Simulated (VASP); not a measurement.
Here is a VASP 6.6.1 calculation.

The input INCAR:

```
PREC     = Accurate       # precision mode
ENCUT    = 600            # plane-wave cutoff, eV
EDIFF    = 1E-6           # SCF threshold, eV
ISMEAR   = 0              # smearing method
SIGMA    = 0.02           # smearing width, eV
LREAL    = F              # projectors in reciprocal space
LASPH    = T              # aspherical terms in the spheres
NELM     = 120            # most SCF steps
ALGO     = Normal         # electronic algorithm
ISIF     = 2              # what is computed and relaxed
LWAVE    = F              # write WAVECAR
LCHARG   = F              # write CHGCAR
GGA      = PE             # functional
NBANDS   = 20             # bands
GGA_COMPAT= F
```

File KPOINTS:

```
Automatic mesh
0
Gamma
  6 6 6
```

POSCAR

```
Al2O3
1.0
    2.3584969090      1.3616788253      2.3859612841
   -2.3584969090      1.3616788253      2.3859612841
    0.0000000000     -2.7233576507      2.3859612841
Al O
2 3
Direct
    0.2993719317      0.2993719317      0.2993719317
    0.7006280683      0.7006280683      0.7006280683
    0.1971680013      0.8028319987      0.5000000000
    0.5000000000      0.1971680013      0.8028319987
    0.8028319987      0.5000000000      0.1971680013
```

Potentials or basis: VASP PAW PBE potentials, release 64 (Al, O).

Launch:

```console
$ cat potpaw_PBE.64/Al/POTCAR potpaw_PBE.64/O/POTCAR > POTCAR
$ mpirun -np 1 vasp_std > vasp.out
```

Q: What does it give for the pressure?

A: -0.4 GPa.

Q: Estimate the largest force.

A: 0.008 eV/Å.

Forces in eV/Å, atoms in the order of the input:
```
Al   0.000  0.000  0.007
Al   0.000  0.000 -0.007
O    0.008  0.000  0.000
O   -0.004  0.007  0.000
O   -0.004 -0.007  0.000
```

The PBE single point behind this (5 atoms in its input) needed 14 s on one MPI rank of Intel Xeon 6975P-C (Granite Rapids). The host was shared with other jobs, which can slow a run.
